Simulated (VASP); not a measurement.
Wanted: the native input for a VASP 6.6.1 run.

```yaml
Task: single point
Functional: PBEsol
Potentials_or_basis: VASP PAW PBE potentials, release 64 (Co, C)
Cutoff: 520 eV
k_mesh: 12 × 12 × 1
Occupations: gaussian, width 0.1 eV
Spin: collinear spin, ferromagnetic start
Starting_moments: "[1.94, 1.89, 1.94, 2.0] μB"
Dipole_correction: yes
Further_INCAR_settings: ALGO = Normal; EDIFF = 1e-06; NBANDS = 28
```

The structure of Co3C lies in POSCAR:

```
Co3C
1.0
    2.4564223054      0.0000000000      0.0000000000
   -1.2282111527      2.1273241189      0.0000000000
    0.0000000000      0.0000000000     22.9694136133
Co C
3 1
Direct
    0.3333333333      0.6666666667      0.3700573355
    0.6664544153      0.3329088306      0.4532224950
    0.3318802872      0.6637605743      0.5470781746
   -0.0014029031     -0.0028058062      0.5936166118
```

These files were run (other wordings do the same):

INCAR

```
PREC     = Accurate       # precision mode
ENCUT    = 520            # plane-wave cutoff, eV
EDIFF    = 1E-6           # SCF threshold, eV
ISMEAR   = 0              # smearing method
SIGMA    = 0.1            # smearing width, eV
LREAL    = False          # projectors in reciprocal space
LASPH    = True           # aspherical terms in the spheres
NELM     = 150            # most SCF steps
ALGO     = Normal         # electronic algorithm
ISIF     = 2              # what is computed and relaxed
LWAVE    = False          # write WAVECAR
LCHARG   = False          # write CHGCAR
ISPIN    = 2              # spin polarisation
MAGMOM   = 1.94 1.89 1.94 2 # initial moments
LORBIT   = 11             # projections on sites
LMAXMIX  = 4              # l up to which the mixer works
LDIPOL   = True         
IDIPOL   = 3            
DIPOL    = 0.5 0.5 0.491
GGA      = PS             # functional
NBANDS   = 28             # bands
```

KPOINTS

```
regular mesh
0
Gamma
  12 12 1
```

Potentials or basis: VASP PAW PBE potentials, release 64 (Co, C).

Command:

```bash
$ cat potpaw_PBE.64/Co/POTCAR potpaw_PBE.64/C/POTCAR > POTCAR
$ mpirun -np 1 vasp_std > vasp.out
```

Results of the run:

The largest force is 0.173 eV/Å and the net moment is 3.75 μB per cell. The site moments are Co +1.67, +1.68, +0.30; C +0.07 μB. The valence electrons inside the program's atomic spheres are Co 8.22, 8.33, 9.09; C 2.31.

Caveat: the PAW data sets were made with another functional, which shifts forces and pressure a little.

It took 9.1 min on 1 thread of Intel Xeon 8481C, with other jobs on the host, peak memory 0.41 GiB.
